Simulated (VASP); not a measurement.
Write the native input for VASP 6.6.1 that does the following.

```yaml
Task: single point
Functional: LDA
Potentials_or_basis: VASP PAW LDA potentials, release 64 (Zn)
Cutoff: 500 eV
k_mesh: 8 × 8 × 8
Occupations: gaussian, width 0.1 eV
Spin: no spin polarisation
Dipole_correction: no
Further_INCAR_settings: ALGO = Normal; EDIFF = 1e-06; NBANDS = 12
```

The structure of Zn lies in POSCAR:

```
Zn
1.0
   -1.4989119690      1.4989119690      1.4989119690
    1.4989119690     -1.4989119690      1.4989119690
    1.4989119690      1.4989119690     -1.4989119690
Zn
1
Direct
    0.0000000000      0.0000000000      0.0000000000
```

This isn't the form of Zn at room conditions, which is hcp.

These files were run (other wordings do the same):

INCAR

```
SYSTEM = Zn
PREC = Accurate ; ENCUT = 500
EDIFF = 1E-6 ; ISMEAR = 0
SIGMA = 0.1 ; LREAL = .FALSE.
LASPH = .TRUE. ; NELM = 120
ALGO = Normal ; ISIF = 2
LWAVE = .FALSE. ; LCHARG = .TRUE.
LELF = .TRUE. ; LVHAR = .TRUE.
NBANDS = 12 ; GGA_COMPAT = .FALSE.
```

KPOINTS

```
Automatic mesh
0
G
  8 8 8
  0 0 0
```

Potentials or basis: VASP PAW LDA potentials, release 64 (Zn).

Command:

```console
$ cat potpaw_LDA.64/Zn/POTCAR > POTCAR
$ mpirun -np 1 vasp_std > vasp.out
```

Results of the run:

The pressure is 0.7 GPa. The band gap on the k mesh is zero (bands 6 and 7 overlap by 5.15 eV).

Caveat: the k points lie up to 0.37 Å⁻¹ apart, too coarse for converged energies and pressures of a metal.

Wall time 4 s on 1 thread of Intel Xeon 8481C, with other jobs on the host, peak memory 0.11 GiB.
